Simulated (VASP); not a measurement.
GaGe3, 4 atoms in the cell. The structure is cubic, space group Pm-3m (No. 221). Conventional cell: a = 4.278 Å, b = 4.278 Å, c = 4.278 Å, α = 90.00°, β = 90.00°, γ = 90.00°. Ga (site symmetry m-3m) has 12 Ge at 3.03 Å within 4.0 Å. Within 4.0 Å of Ge (site symmetry 4/mmm) lie 4 Ga at 3.03 Å and 8 Ge at 3.03 Å. 

| Item | Value |
| --- | --- |
| Program | VASP 6.6.1 |
| Task | single point |
| Functional | PBEsol |
| Potentials or basis | VASP PAW PBE potentials, release 64 (Ga_d, Ge_d) |
| Cutoff | 500 eV |
| k mesh | 5 × 5 × 5 |
| Occupations | methfessel-paxton, width 0.15 eV |
| Spin | no spin polarisation |
| Dipole correction | no |
| Further INCAR settings | ALGO = Normal; EDIFF = 1e-06; NBANDS = 36 |

Potentials or basis: VASP PAW PBE potentials, release 64 (Ga_d, Ge_d).

Run with:

```sh
$ cat potpaw_PBE.64/Ga_d/POTCAR potpaw_PBE.64/Ge_d/POTCAR > POTCAR
$ mpirun -np 1 vasp_std > vasp.out
```

Hardware: 1 thread of Intel Xeon 8481C, on a shared host.

Task: Estimate the wall time of this run.

Result: Wall time 21 s on 1 thread of Intel Xeon 8481C, on a shared host, peak memory 0.18 GiB. Counts: scf iterations 12, k points 10.
